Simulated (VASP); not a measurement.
# C (P6_3/mmc) in VASP: single point with r2SCAN

Aim: the single point of C with r2SCAN.

All numbers are computed with VASP 6.6.1; they aren't measurements. Logs are shortened: lines on timing, memory, paths and dates and some standing lists are left out, and cuts for length are marked.

### 1 The cell of the first run

The structure is hexagonal, space group P6_3/mmc (No. 194). Conventional cell: a = 2.503 Å, b = 2.503 Å, c = 4.231 Å, α = 90.00°, β = 90.00°, γ = 120.00°. Within 2.1 Å of C (site symmetry 3m) lie 4 C at 1.54 to 1.59 Å.

### 2 Single point, r2SCAN (strained cell)

Input file POSCAR:

```
C
1.0
    2.5030066865      0.0000000000      0.0000000000
   -1.2515033432      2.1676673763      0.0000000000
    0.0000000000      0.0000000000      4.2313878940
C
4
Direct
    0.3333333333      0.6666666667     -0.0004326141
    0.6666666667      0.3333333333      0.4995673859
    0.3333333333      0.6666666667      0.3744326141
    0.6666666667      0.3333333333      0.8744326141
```

Input file INCAR.step1:

```
  PREC = Accurate
  ENCUT = 1430
  ISMEAR = 0
  SIGMA = 0.02
  LREAL = F
  LASPH = T
  NELM = 120
  NBANDS = 16
  GGA = PE
  ALGO = Normal
  EDIFF = 1E-5
  LWAVE = T
  LCHARG = F
  GGA_COMPAT = F
```

Input file INCAR.step2:

```
  PREC = Accurate
  ENCUT = 1430
  EDIFF = 1E-6
  ISMEAR = 0
  SIGMA = 0.02
  LREAL = F
  LASPH = T
  NELM = 120
  ALGO = Normal
  ISIF = 2
  LWAVE = F
  LCHARG = T
  METAGGA = R2SCAN
  LMIXTAU = T
  LELF = T
  LVHAR = T
  NBANDS = 16
  ISTART = 1
  GGA_COMPAT = F
```

Input file KPOINTS:

```
regular mesh
0
Gamma
  9 9 6
```

Potentials or basis: VASP PAW PBE potentials, release 64 (C_h).

Run with:

```bash
> cat potpaw_PBE.64/C_h/POTCAR > POTCAR
> cp INCAR.step1 INCAR
> mpirun -np 1 vasp_std > vasp.out
> cp INCAR.step2 INCAR
> mpirun -np 1 vasp_std > vasp.out
```

OUTCAR:

```text
PREC = Accurate
   ENCUT = 1430
   EDIFF = 1E-6
   ISMEAR = 0
   LREAL = F
   LASPH = T
   NELM = 120
   ISIF = 2
   METAGGA = R2SCAN
   ISTART = 1

 ion  position               nearest neighbor table
   1  0.333  0.667  1.000-
   2  0.667  0.333  0.500-
   3  0.333  0.667  0.374-
   4  0.667  0.333  0.874-

  LATTYP: Found a hexagonal cell.
 ALAT       =     2.5030066865
 C/A-ratio  =     1.6905220097

  Lattice vectors:

 A1 = (   2.5030066865,   0.0000000000,   0.0000000000)
 A2 = (  -1.2515033432,   2.1676673763,   0.0000000000)
 A3 = (   0.0000000000,   0.0000000000,   4.2313878940)

Analysis of symmetry for initial positions (statically):
=====================================================================
 Subroutine PRICEL returns:
 Original cell was already a primitive cell.

 Routine SETGRP: Setting up the symmetry group for a
 hexagonal supercell.

 Subroutine GETGRP returns: Found 24 space group operations
 (whereof  6 operations were pure point group operations)
 out of a pool of 24 trial point group operations.

The static configuration has the point symmetry C_3v.
 The point group associated with its full space group is D_6h.

Analysis of symmetry for dynamics (positions and initial velocities):
=====================================================================
 Subroutine PRICEL returns:
 Original cell was already a primitive cell.

 Routine SETGRP: Setting up the symmetry group for a
 hexagonal supercell.

 Subroutine GETGRP returns: Found 24 space group operations
 (whereof  6 operations were pure point group operations)
 out of a pool of 24 trial point group operations.

The dynamic configuration has the point symmetry C_3v.
 The point group associated with its full space group is D_6h.

 Subroutine INISYM returns: Found 24 space group operations
 (whereof  6 operations are pure point group operations),
 and found     1 'primitive' translations

----------------------------------------------------------------------------------------

                                     Primitive cell

  volume of cell :      22.9582

  direct lattice vectors                    reciprocal lattice vectors
     2.503006687  0.000000000  0.000000000     0.399519508  0.230662696  0.000000000
    -1.251503343  2.167667376  0.000000000     0.000000000  0.461325391  0.000000000
     0.000000000  0.000000000  4.231387894     0.000000000  0.000000000  0.236329078

  length of vectors
     2.503006687  2.503006686  4.231387894     0.461325391  0.461325391  0.236329078

  position of ions in fractional coordinates (direct lattice)
     0.333333333  0.666666667  0.999567386
     0.666666667  0.333333333  0.499567386
     0.333333333  0.666666667  0.374432614
     0.666666667  0.333333333  0.874432614

  ion indices of the primitive-cell ions
   primitive index   ion index
                 1           1
                 2           2
                 3           3
                 4           4

----------------------------------------------------------------------------------------

 KPOINTS: regular mesh

Automatic generation of k-mesh.
 Grid dimensions read from file:
 generate k-points for:    9    9    6

 Generating k-lattice:

  Cartesian coordinates                     Fractional coordinates (reciprocal lattice)
     0.044391056  0.025629188  0.000000000     0.111111111  0.000000000  0.000000000
     0.000000000  0.051258377  0.000000000     0.000000000  0.111111111  0.000000000
     0.000000000  0.000000000  0.039388180     0.000000000  0.000000000  0.166666667

  Length of vectors
     0.051258377  0.051258377  0.039388180

  Shift w.r.t. Gamma in fractional coordinates (k-lattice)
     0.000000000  0.000000000  0.000000000

 Subroutine IBZKPT returns following result:
 ===========================================

 Found     48 irreducible k-points:

 Following reciprocal coordinates:
            Coordinates               Weight
  0.000000  0.000000  0.000000      1.000000
  0.111111 -0.000000  0.000000      6.000000
  0.222222  0.000000  0.000000      6.000000
  0.333333 -0.000000  0.000000      6.000000
  0.444444  0.000000  0.000000      6.000000
  0.111111  0.111111  0.000000      6.000000
[... 16 lines left out ...]
  0.333333  0.222222  0.166667     24.000000
  0.333333  0.333333  0.166667      4.000000
 [... further k-points ...]
   k-points           NKPTS =     48   k-points in BZ     NKDIM =     48   number of bands    NBANDS=     16
   number of dos      NEDOS =    301   number of ions     NIONS =      4
   total plane-waves  NPLWV =  55296
   dimension x,y,z NGX =    32 NGY =   32 NGZ =   54
   dimension x,y,z NGXF=    64 NGYF=   64 NGZF=  108
   ions per type =               4
   NGX,Y,Z   is equivalent  to a cutoff of  21.25, 21.25, 21.22 a.u.
   NGXF,Y,Z  is equivalent  to a cutoff of  42.51, 42.51, 42.43 a.u.
 SYSTEM =  unknown system
   PREC   = accura    normal or accurate (medium, high low for compatibility)
   ISTART =      1    job   : 0-new  1-cont  2-samecut
   ICHARG =      0    charge: 1-file 2-atom 10-const
   ISPIN  =      1    spin polarized calculation?
   LNONCOLLINEAR =      F non collinear calculations
   LSORBIT =      F    spin-orbit coupling
   LASPH  =      T    aspherical Exc in radial PAW
   ENCUT  = 1430.0 eV 105.10 Ry   10.25 a.u.   7.72  7.72 13.05*2*pi/ulx,y,z
   NELM   =    120;   NELMIN=  2; NELMDL=  0     # of ELM steps
   EDIFF  = 0.1E-05   stopping-criterion for ELM
   LREAL  =      F    real-space projection
   EDIFFG = 0.1E-04   stopping-criterion for IOM
   NSW    =      0    number of steps for IOM
   IBRION =     -1    ionic relax: 0-MD 1-quasi-New 2-CG
   NFREE  =      0    steps in history (QN), initial steepest desc. (CG)
   ISIF   =      2    stress and relaxation
   ISYM   =      2    0-nonsym 1-usesym 2-fastsym
   POTIM  = 0.5000    time-step for ionic-motion
   TEBEG  =    0.0;   TEEND  =   0.0 temperature during run
   PSTRESS=    0.0 pullay stress
   NELECT =      16.0000    total number of electrons
   NUPDOWN=      -1.0000    fix difference up-down
   EMIN   =  10.00;   EMAX   =-10.00  energy-range for DOS
   EFERMI =   0.00;   METHOD = LEGACY
   ISMEAR =     0;   SIGMA  =   0.02  broadening in eV -4-tet -1-fermi 0-gaus
   EFERMI_NEDOS =   21; number of points for ismear=-14 and -15
   IALGO  =     38    algorithm
   IMIX   =      4    mixing-type and parameters
     AMIX     =   0.40;   BMIX     =  1.00
     AMIX_MAG =   1.60;   BMIX_MAG =  1.00
  volume/ion in A,a.u.               =       5.74        38.73
  Fermi-wavevector in a.u.,A,eV,Ry     =   1.451451  2.742844 28.663523  2.106710
  Thomas-Fermi vector in A             =   2.568946
   LORBIT       =      0    0 simple, 1 ext, 2 COOP (PROOUT), +10 PAW based schemes
   METAGGA = R2SCAN    functional components
   LHFCALC =     F    Hartree Fock is set to
   AEXX    =    0.0000 exact exchange contribution
   IVDW    =     0    specifies the selected vdW correction
   LEPSILON=     F    determine dielectric tensor
   LRPA    =     F    only Hartree local field effects (RPA)
 non-spin polarized calculation
 Gauss-broadening in eV      SIGMA  =   0.02
  energy-cutoff  :     1430.00
  volume of cell :       22.96
 maximum number of plane-waves:      2840
 NGX is ok and might be reduce to    32

 number of electron      16.0000000 magnetization

 Free energy of the ion-electron system (eV)
  ---------------------------------------------------
  ext. energy  EPLUGINS =         0.00000000
  ---------------------------------------------------
  free energy    TOTEN  =       -39.31253771 eV

  energy without entropy =      -39.31253771  energy(sigma->0) =      -39.31253771

 E-fermi :  11.0861     XC(G=0): -14.1995

 val. band max:       10.9905243512   @ k =   0.0000   0.0000   0.0000
 cond. band min:      14.6463224819   @ k =   0.3333   0.3333   0.0000
 fundamental gap:      3.6557981306
 Fermi energy:        11.0860762977

 k-point     1 :       0.0000    0.0000    0.0000
  band No.  band energies     occupation
      1     -11.8091      2.00000
      2      -6.3722      2.00000
      3      -3.1491      2.00000
      4       7.9409      2.00000
      5       7.9409      2.00000
      6      10.5437      2.00000
[... 8 lines left out ...]
     15      25.4089      0.00000
     16      29.3993      0.00000

 k-point     2 :       0.1111   -0.0000    0.0000
  band No.  band energies     occupation
      1     -11.4879      2.00000
      2      -6.0782      2.00000
      3      -2.8546      2.00000
      4       6.4045      2.00000
      5       7.3127      2.00000
      6       9.6599      2.00000
[... 8 lines left out ...]
     15      25.8773      0.00000
     16      28.5378      0.00000

 k-point     3 :       0.2222    0.0000    0.0000
  band No.  band energies     occupation
      1     -10.5315      2.00000
      2      -5.2019      2.00000
      3      -2.0219      2.00000
      4       3.2440      2.00000
      5       6.0884      2.00000
      6       6.8777      2.00000
[... 8 lines left out ...]
     15      26.4769      0.00000
     16      27.0284      0.00000

 k-point     4 :       0.3333   -0.0000    0.0000
  band No.  band energies     occupation
      1      -8.9722      2.00000
      2      -3.7673      2.00000
      3      -1.3157      2.00000
      4       0.4642      2.00000
      5       3.8235      2.00000
      6       5.0322      2.00000
[... 8 lines left out ...]
     15      26.7213      0.00000
     16      28.4236      0.00000
[... 324 lines left out ...]
 k-point    22 :       0.2222    0.2222    0.1667
  band No.  band energies     occupation
      1      -7.8751      2.00000
      2      -3.8565      2.00000
      3      -0.8101      2.00000
      4       1.9311      2.00000
      5       2.1853      2.00000
      6       3.0334      2.00000
[... 8 lines left out ...]
     15      25.2934      0.00000
     16      27.9903      0.00000

 k-point    23 :       0.3333    0.2222    0.1667
  band No.  band energies     occupation
      1      -5.9265      2.00000
      2      -3.1093      2.00000
      3      -1.8018      2.00000
      4       0.7621      2.00000
      5       1.1066      2.00000
      6       3.2162      2.00000
[... 8 lines left out ...]
     15      26.9141      0.00000
     16      28.3360      0.00000

 k-point    24 :       0.3333    0.3333    0.1667
  band No.  band energies     occupation
      1      -4.1949      2.00000
      2      -4.1949      2.00000
      3      -0.2284      2.00000
      4      -0.2223      2.00000
      5      -0.2223      2.00000
      6       3.1587      2.00000
[... 8 lines left out ...]
     15      27.3933      0.00000
     16      27.3933      0.00000

 [... further k-points ...]

------------------------ aborting loop because EDIFF is reached ----------------------------------------

  FORCE on cell =-STRESS in cart. coord.  units (eV):
  Direction    XX          YY          ZZ          XY          YZ          ZX
  --------------------------------------------------------------------------------------
  -------------------------------------------------------------------------------------
  Total       -0.0842746     -0.0842746     -2.8173947     -0.0000000      0.0000000      0.0000000
  in kB       -5.8812491     -5.8812491   -196.6168764     -0.0000000      0.0000000      0.0000000
  external PRESSURE =     -69.4597915 kB  Pullay stress =       0.0000000 kB

 VOLUME and BASIS-vectors are now :
 -----------------------------------------------------------------------------
  energy-cutoff  :     1430.00
  volume of cell :       22.96
      direct lattice vectors                 reciprocal lattice vectors
     2.503006687  0.000000000  0.000000000     0.399519508  0.230662696  0.000000000
    -1.251503343  2.167667376  0.000000000     0.000000000  0.461325391  0.000000000
     0.000000000  0.000000000  4.231387894     0.000000000  0.000000000  0.236329078

 POSITION                                       TOTAL-FORCE (eV/Angst)
 -----------------------------------------------------------------------------------
     -0.00000      1.44511      4.22956        -0.000000      0.000000     -0.002335
      1.25150      0.72256      2.11386         0.000000     -0.000000     -0.002335
     -0.00000      1.44511      1.58437        -0.000000      0.000000      0.002335
      1.25150      0.72256      3.70006         0.000000     -0.000000      0.002335
 -----------------------------------------------------------------------------------
    total drift:                               -0.000000      0.000000     -0.000366

  FREE ENERGIE OF THE ION-ELECTRON SYSTEM (eV)
  ---------------------------------------------------
  free  energy   TOTEN  =       -39.3125377071 eV

  energy  without entropy=      -39.3125377071  energy(sigma->0) =      -39.31253771
```

Wall time 2.5 min (1 thread of Intel Xeon Platinum 8259CL at 2.50GHz (Skylake/Cascade Lake), shared host); peak memory 0.25 GiB.

What came out:

```yaml
Free_energy: -39.3125 eV
Pressure: -6.9 GPa
Band_gap_on_the_k_mesh: 3.66 eV (least direct gap 5.15 eV)
```

Forces on the atoms (eV/Å):
```
C    0.000  0.000 -0.002
C    0.000  0.000 -0.002
C    0.000  0.000  0.002
C    0.000  0.000  0.002
```

Stress tensor (GPa, compression positive):
```
 -0.59   0.00   0.00
  0.00  -0.59   0.00
  0.00   0.00 -19.66
```

Caveat: the cell differs from its parent crystal (strained cell); the stress differs along the axes, from -20 to -1 GPa; the PAW data sets were made with another functional, which shifts forces and pressure a little. A k mesh can miss the band edges.
